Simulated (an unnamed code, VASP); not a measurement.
In: VASP beside the unnamed code

Contents of INCAR:

```
SYSTEM = In
PREC     = Accurate       ! precision mode
ENCUT    = 500            ! plane-wave cutoff, eV
EDIFF    = 1E-6           ! SCF threshold, eV
ISMEAR   = -1             ! smearing method
SIGMA    = 0.05           ! smearing width, eV
LREAL    = .FALSE.        ! projectors in reciprocal space
LASPH    = .TRUE.         ! aspherical terms in the spheres
NELM     = 120            ! most SCF steps
ALGO     = Normal         ! electronic algorithm
ISIF     = 2              ! what is computed and relaxed
LWAVE    = .FALSE.        ! write WAVECAR
LCHARG   = .FALSE.        ! write CHGCAR
NBANDS   = 12             ! bands
GGA_COMPAT= .FALSE.
```

KPOINTS

```
Automatic mesh
0
G
  22 22 22
  0 0 0
```

File POSCAR:

```
In
1.0
   -1.5870913618      1.5870913618      2.4432679664
    1.5870913618     -1.5870913618      2.4432679664
    1.5870913618      1.5870913618     -2.4432679664
In
1
Direct
    0.0000000000      0.0000000000      0.0000000000
```

Input for the unnamed code:

```yaml
crystal:
  lattice:
    - [-1.5870913618, 1.5870913618, 2.4432679664]
    - [1.5870913618, -1.5870913618, 2.4432679664]
    - [1.5870913618, 1.5870913618, -2.4432679664]
  atoms:
    - { symbol: In, position: [0.0, 0.0, 0.0] }
kpoints:
  mp_grid: { grid: [22, 22, 22] }
scf:
  occupations: { method: fermi_dirac, width: 0.05 }
hamiltonian:
  xc: lda
  pseudopotentials: { kind: paw }
output:
  forces: true
  stress: true
  eigenvalues: true
```

Alike in both runs: task single point; functional LDA; k mesh 22 × 22 × 22; occupations fermi-dirac, width 0.05 eV; no spin polarisation.

|  | VASP | unnamed code |
| --- | --- | --- |
| version | VASP 6.6.1 | unnamed code |
| potentials or method | VASP PAW LDA potentials, release 64 (In_d) | PAW with the unnamed code's default frozen-core files, scalar-relativistic |
| plane-wave cutoff (eV) | 500 | 420 |
| valence electrons in the cell | 13 | 13 |

|  | VASP | unnamed code | unnamed code less VASP |
| --- | --- | --- | --- |
| pressure (GPa) | 0.0 | 0.0 | -0.04 |

LDA's correlation is that of Perdew and Zunger in VASP and of Perdew and Wang (1992) in the unnamed code.

Cost of the runs:

- unnamed code: 7.1 s of wall time on 1 thread of an Intel Xeon 6975P-C (Granite Rapids), started by `dft run input.yaml --threads 1 --pin off --max-ram 3072MiB --backend cpu --events-out ev --progress --plain --runs-dir out`.

Each run was timed once on a shared host, so it is rough. A time includes anything else that the run computed. The unnamed code was a development build. These times show the scale of the cost.
